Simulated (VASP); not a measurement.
# W (C2/m) in VASP: single point with PBE

Aim: the single point of W with PBE.

Everything below comes from runs of VASP 6.6.1. Logs are shortened: lines on timing, memory, paths and dates and some standing lists are left out, and cuts for length are marked.

### Step 1. The cell of the first run

Symmetry: C2/m, No. 12, monoclinic system. Conventional cell: a = 3.287 Å, b = 4.388 Å, c = 2.735 Å, α = 90.00°, β = 123.69°, γ = 90.00°. W (site symmetry 2/m) has 14 W at 2.73 to 3.29 Å within 3.6 Å.

### Step 2. Single point, PBE

INCAR reads:

```
SYSTEM = W
PREC = Accurate ; ENCUT = 520
EDIFF = 1E-6 ; ISMEAR = 0
SIGMA = 0.1 ; LREAL = .False.
LASPH = .True. ; NELM = 100
ALGO = Fast ; ISIF = 2
LWAVE = .False. ; LCHARG = .False.
GGA = PE ; NBANDS = 51
```

KPOINTS reads:

```
regular mesh
0
Gamma
  7 5 16
  0 0 0
```

POSCAR reads:

```
W
1.0
    5.4697624290      0.0000000000      0.0000000000
   -2.7348812145      8.2046436436      0.0000000000
   -0.9116270715     -1.3674406073      2.1941086094
W
6
Direct
    0.0000000000      0.0000000000      0.0000000000
    0.0000000000      0.3333333333      0.0000000000
    0.0000000000      0.6666666667      0.0000000000
    0.5000000000      0.0000000000      0.0000000000
    0.5000000000      0.3333333333      0.0000000000
    0.5000000000      0.6666666667      0.0000000000
```

Potentials or basis: VASP PAW PBE potentials, release 64 (W_sv).

Command:

```
cat potpaw_PBE.64/W_sv/POTCAR > POTCAR
mpirun -np 1 vasp_std > vasp.out
```

OUTCAR:

```text
SYSTEM = W
   PREC = Accurate
   ENCUT = 520
   EDIFF = 1E-6
   ISMEAR = 0
   LREAL = .False.
   LASPH = .True.
   NELM = 100
   ISIF = 2
   GGA = PE

 ion  position               nearest neighbor table
   1  0.000  0.000  0.000-   4 2.73   4 2.73   5 2.74   6 2.74   3 2.88   2 2.88   2 3.16   3 3.16
                             4 3.16   4 3.16   5 3.29   6 3.29
   2  0.000  0.333  0.000-   5 2.73   5 2.73   4 2.74   6 2.74   1 2.88   3 2.88   1 3.16   5 3.16
                             5 3.16   3 3.16   4 3.29   6 3.29
   3  0.000  0.667  0.000-   6 2.73   6 2.73   4 2.74   5 2.74   1 2.88   2 2.88   1 3.16   6 3.16
                             6 3.16   2 3.16   4 3.29   5 3.29
   4  0.500  0.000  0.000-   1 2.73   1 2.73   2 2.74   3 2.74   5 2.88   6 2.88   5 3.16   6 3.16
                             1 3.16   1 3.16   2 3.29   3 3.29
   5  0.500  0.333  0.000-   2 2.73   2 2.73   1 2.74   3 2.74   4 2.88   6 2.88   4 3.16   2 3.16
                             2 3.16   6 3.16   1 3.29   3 3.29
   6  0.500  0.667  0.000-   3 2.73   3 2.73   1 2.74   2 2.74   4 2.88   5 2.88   4 3.16   3 3.16
                             3 3.16   5 3.16   1 3.29   2 3.29

  LATTYP: Found a triclinic cell.
 ALAT       =     9.4907512172
 B/A-ratio  =     1.4985215313
 C/A-ratio  =     0.2888457189
 COS(alpha) =     0.0027312353
 COS(beta)  =     0.5311421349
 COS(gamma) =     0.8058572654

  Lattice vectors:

 A1 = (   5.4697624290,  -4.1023218217,  -6.5823258282)
 A2 = (   2.7348812145, -12.3069654653,  -6.5823258282)
 A3 = (   0.9116270715,   1.3674406073,  -2.1941086094)

Analysis of symmetry for initial positions (statically):
=====================================================================
 Subroutine PRICEL returns following result:

  LATTYP: Found a base centered monoclinic cell.
 ALAT       =     3.2869181502
 B/A-ratio  =     1.3350552153
 C/A-ratio  =     0.8320502944
 COS(beta)  =    -0.5547001963

  Lattice vectors:

 A1 = (  -0.9116270715,  -1.3674406073,   2.1941086094)
 A2 = (  -0.9116270716,  -1.3674406070,  -2.1941086094)
 A3 = (   2.7348812145,   0.0000000000,   0.0000000000)

   6 primitive cells build up your supercell.

 Routine SETGRP: Setting up the symmetry group for a
 triclinic supercell.

 Subroutine GETGRP returns: Found  2 space group operations
 (whereof  2 operations were pure point group operations)
 out of a pool of  2 trial point group operations.

The static configuration has the point symmetry S_2 .

Analysis of symmetry for dynamics (positions and initial velocities):
=====================================================================
 Subroutine PRICEL returns following result:

  LATTYP: Found a base centered monoclinic cell.
 ALAT       =     3.2869181502
 B/A-ratio  =     1.3350552153
 C/A-ratio  =     0.8320502944
 COS(beta)  =    -0.5547001963

  Lattice vectors:

 A1 = (  -0.9116270715,  -1.3674406073,   2.1941086094)
 A2 = (  -0.9116270716,  -1.3674406070,  -2.1941086094)
 A3 = (   2.7348812145,   0.0000000000,   0.0000000000)

   6 primitive cells build up your supercell.

 Routine SETGRP: Setting up the symmetry group for a
 triclinic supercell.

 Subroutine GETGRP returns: Found  2 space group operations
 (whereof  2 operations were pure point group operations)
 out of a pool of  2 trial point group operations.

The dynamic configuration has the point symmetry S_2 .

 Subroutine INISYM returns: Found  2 space group operations
 (whereof  2 operations are pure point group operations),
 and found     6 'primitive' translations

----------------------------------------------------------------------------------------

                                     Primitive cell

  volume of cell :      16.4110

  direct lattice vectors                    reciprocal lattice vectors
    -0.911627071 -1.367440607  2.194108609     0.000000000 -0.365646594  0.227882976
    -0.911627072 -1.367440607 -2.194108609     0.000000000 -0.365646594 -0.227882976
     2.734881215  0.000000000  0.000000000     0.365646594 -0.243764396 -0.000000000

  length of vectors
     2.741362858  2.741362858  2.734881215     0.430845775  0.430845776  0.439452514

  position of ions in fractional coordinates (direct lattice)
     0.000000000  0.000000000  0.000000000

  ion indices of the primitive-cell ions
   primitive index   ion index
                 1           1

----------------------------------------------------------------------------------------

 KPOINTS: regular mesh

Automatic generation of k-mesh.
 Grid dimensions read from file:
 generate k-points for:    7    5   16

 Generating k-lattice:

  Cartesian coordinates                     Fractional coordinates (reciprocal lattice)
     0.026117614  0.008705871  0.016277355     0.142857143 -0.000000000  0.000000000
     0.000000000  0.024376440  0.015192198     0.000000000  0.200000000  0.000000000
     0.000000000  0.000000000  0.028485372     0.000000000  0.000000000  0.062500000

  Length of vectors
     0.031982405  0.028723052  0.028485372

  Shift w.r.t. Gamma in fractional coordinates (k-lattice)
     0.000000000  0.000000000  0.000000000

 Subroutine IBZKPT returns following result:
 ===========================================

 Found    281 irreducible k-points:

 Following reciprocal coordinates:
            Coordinates               Weight
  0.000000  0.000000  0.000000      1.000000
  0.142857  0.000000 -0.000000      2.000000
  0.285714  0.000000 -0.000000      2.000000
  0.428571  0.000000 -0.000000      2.000000
  0.000000  0.200000 -0.000000      2.000000
  0.142857  0.200000 -0.000000      2.000000
[... 16 lines left out ...]
 -0.428571 -0.000000  0.062500      2.000000
 -0.285714 -0.000000  0.062500      2.000000
 [... further k-points ...]
   k-points           NKPTS =    281   k-points in BZ     NKDIM =    281   number of bands    NBANDS=     51
   number of dos      NEDOS =    301   number of ions     NIONS =      6
   total plane-waves  NPLWV =  53760
   dimension x,y,z NGX =    42 NGY =   64 NGZ =   20
   dimension x,y,z NGXF=    84 NGYF=  128 NGZF=   40
   ions per type =               6
   NGX,Y,Z   is equivalent  to a cutoff of  12.77, 12.30, 12.13 a.u.
   NGXF,Y,Z  is equivalent  to a cutoff of  25.53, 24.60, 24.26 a.u.
 SYSTEM =  W
   PREC   = accura    normal or accurate (medium, high low for compatibility)
   ISTART =      0    job   : 0-new  1-cont  2-samecut
   ICHARG =      2    charge: 1-file 2-atom 10-const
   ISPIN  =      1    spin polarized calculation?
   LNONCOLLINEAR =      F non collinear calculations
   LSORBIT =      F    spin-orbit coupling
   LASPH  =      T    aspherical Exc in radial PAW
   ENCUT  =  520.0 eV  38.22 Ry    6.18 a.u.  10.17 16.08  5.10*2*pi/ulx,y,z
   NELM   =    100;   NELMIN=  2; NELMDL= -5     # of ELM steps
   EDIFF  = 0.1E-05   stopping-criterion for ELM
   LREAL  =      F    real-space projection
   EDIFFG = 0.1E-04   stopping-criterion for IOM
   NSW    =      0    number of steps for IOM
   IBRION =     -1    ionic relax: 0-MD 1-quasi-New 2-CG
   NFREE  =      0    steps in history (QN), initial steepest desc. (CG)
   ISIF   =      2    stress and relaxation
   ISYM   =      2    0-nonsym 1-usesym 2-fastsym
   POTIM  = 0.5000    time-step for ionic-motion
   TEBEG  =    0.0;   TEEND  =   0.0 temperature during run
   PSTRESS=    0.0 pullay stress
   NELECT =      84.0000    total number of electrons
   NUPDOWN=      -1.0000    fix difference up-down
   EMIN   =  10.00;   EMAX   =-10.00  energy-range for DOS
   EFERMI =   0.00;   METHOD = LEGACY
   ISMEAR =     0;   SIGMA  =   0.10  broadening in eV -4-tet -1-fermi 0-gaus
   EFERMI_NEDOS =   21; number of points for ismear=-14 and -15
   IALGO  =     68    algorithm
   IMIX   =      4    mixing-type and parameters
     AMIX     =   0.40;   BMIX     =  1.00
     AMIX_MAG =   1.60;   BMIX_MAG =  1.00
  volume/ion in A,a.u.               =      16.41       110.75
  Fermi-wavevector in a.u.,A,eV,Ry     =   1.552646  2.934076 32.799702  2.410710
  Thomas-Fermi vector in A             =   2.656991
   LORBIT       =      0    0 simple, 1 ext, 2 COOP (PROOUT), +10 PAW based schemes
   GGA     = PE    functional components
   LHFCALC =     F    Hartree Fock is set to
   AEXX    =    0.0000 exact exchange contribution
   IVDW    =     0    specifies the selected vdW correction
   LEPSILON=     F    determine dielectric tensor
   LRPA    =     F    only Hartree local field effects (RPA)
 non-spin polarized calculation
 RMM-DIIS sequential band-by-band and
 Gauss-broadening in eV      SIGMA  =   0.10
  energy-cutoff  :      520.00
  volume of cell :       98.47
 maximum number of plane-waves:      2677
 NGX is ok and might be reduce to    42

 number of electron      84.0000000 magnetization

 Free energy of the ion-electron system (eV)
  ---------------------------------------------------
  ext. energy  EPLUGINS =         0.00000000
  ---------------------------------------------------
  free energy    TOTEN  =       -77.45661200 eV

  energy without entropy =      -77.44224252  energy(sigma->0) =      -77.44942726

 E-fermi :  10.9725     XC(G=0): -13.4418

 val. band max:       10.9724648237   @ k =   0.4286   0.0000   0.3750
 cond. band min:      10.9731144400   @ k =  -0.1429  -0.4000   0.1250
 fundamental gap:      0.0006496163
 Fermi energy:        10.9724813026

 k-point     1 :       0.0000    0.0000    0.0000
  band No.  band energies     occupation
      1     -63.2808      2.00000
      2     -63.2045      2.00000
      3     -63.2045      2.00000
      4     -63.1674      2.00000
      5     -63.1674      2.00000
      6     -63.1496      2.00000
[... 43 lines left out ...]
     50      13.5194      0.00000
     51      13.7511      0.00000

 k-point     2 :       0.1429    0.0000   -0.0000
  band No.  band energies     occupation
      1     -63.2743      2.00000
      2     -63.2145      2.00000
      3     -63.1908      2.00000
      4     -63.1811      2.00000
      5     -63.1573      2.00000
      6     -63.1561      2.00000
[... 1180 lines left out ...]
 k-point    24 :      -0.2857   -0.0000    0.0625
  band No.  band energies     occupation
      1     -63.2621      2.00000
      2     -63.2053      2.00000
      3     -63.1902      2.00000
      4     -63.1805      2.00000
      5     -63.1635      2.00000
      6     -63.1595      2.00000
[... 43 lines left out ...]
     50      13.5277      0.00000
     51      13.6783      0.00000

 [... further k-points ...]

------------------------ aborting loop because EDIFF is reached ----------------------------------------

  FORCE on cell =-STRESS in cart. coord.  units (eV):
  Direction    XX          YY          ZZ          XY          YZ          ZX
  --------------------------------------------------------------------------------------
  -------------------------------------------------------------------------------------
  Total       -0.2369982     -9.0567194      2.5299007     -0.5498334      0.0400725     -0.0710581
  in kB       -3.8562874   -147.3652842     41.1649645     -8.9465459      0.6520342     -1.1562137
  external PRESSURE =     -36.6855357 kB  Pullay stress =       0.0000000 kB

 VOLUME and BASIS-vectors are now :
 -----------------------------------------------------------------------------
  energy-cutoff  :      520.00
  volume of cell :       98.47
      direct lattice vectors                 reciprocal lattice vectors
     5.469762429  0.000000000  0.000000000     0.182823297  0.060941099  0.113941488
    -2.734881215  8.204643644  0.000000000     0.000000000  0.121882198  0.075960992
    -0.911627071 -1.367440607  2.194108609     0.000000000  0.000000000  0.455765952

 POSITION                                       TOTAL-FORCE (eV/Angst)
 -----------------------------------------------------------------------------------
      0.00000      0.00000      0.00000         0.000000     -0.000000     -0.000000
     -0.91163      2.73488      0.00000         0.000000      0.000000      0.000000
     -1.82325      5.46976      0.00000         0.000000     -0.000000     -0.000000
      2.73488      0.00000      0.00000         0.000000      0.000000     -0.000000
      1.82325      2.73488      0.00000        -0.000000      0.000000      0.000000
      0.91163      5.46976      0.00000        -0.000000     -0.000000     -0.000000
 -----------------------------------------------------------------------------------
    total drift:                                0.000000      0.000000     -0.000000

  FREE ENERGIE OF THE ION-ELECTRON SYSTEM (eV)
  ---------------------------------------------------
  free  energy   TOTEN  =       -77.4566119976 eV

  energy  without entropy=      -77.4422425201  energy(sigma->0) =      -77.44942726
```

Wall time 42 min (1 thread of Oxide Virtual Turin-like, shared host); peak memory 0.89 GiB.

Results:

| Property | Result |
| --- | --- |
| Free energy | -77.4566 eV |
| Pressure | -3.7 GPa |
| Band gap on the k mesh | zero (bands 42 and 43 overlap by 2.33 eV) |

Stress tensor (GPa, compression positive):
```
 -0.39  -0.89  -0.12
 -0.89 -14.74   0.07
 -0.12   0.07   4.12
```

Caveat: the stress differs along the axes, from -15 to 4 GPa; spin-orbit coupling is left out, which moves the levels of the heavy elements.
